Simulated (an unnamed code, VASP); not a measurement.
**Sr in VASP and in the unnamed code**

```
Sr
1.0
     0.00000    2.95792    2.95792
     2.95792    0.00000    2.95792
     2.95792    2.95792    0.00000
Sr
1
Direct
  0.00000 0.00000 0.00000
```

Alike in both runs: functional PBEsol; k mesh 12 × 12 × 12; occupations gaussian, width 0.1 eV; no spin polarisation.

The unnamed code relaxed the structure, and its values are those at the end. VASP's run is a single point on that final structure, the one shown.

|  | VASP | unnamed code |
| --- | --- | --- |
| version | VASP 6.6.1 | unnamed code |
| potentials or method | VASP PAW PBE potentials, release 64 (Sr_sv) | scalar-relativistic, plane waves, PAW |
| plane-wave cutoff (eV) | 500 | 420 |
| valence electrons in the cell | 10 | 10 |

```csv
,VASP,unnamed code,unnamed code less VASP
gap on the k mesh at the Fermi level (eV),none,none,-
pressure (GPa),0.0,0.0,-0.01
```

VASP's potentials were made for PBE, not for PBEsol. A gap of «none» marks a metal or a gap that the smearing closes.

Run times:

- unnamed code: 6.2 s of wall time on 1 thread of an AMD EPYC 7R43 (Zen 3), started by `dft run input.yaml --threads 1 --pin off --max-ram 2560MiB --backend cpu --events-out ev --progress --plain --runs-dir out`.

Each time is that of a single run on a shared host, so it is rough. The unnamed code's time covers its whole relaxation, of 2 steps. The unnamed code was a development build. These times show the scale of the cost.
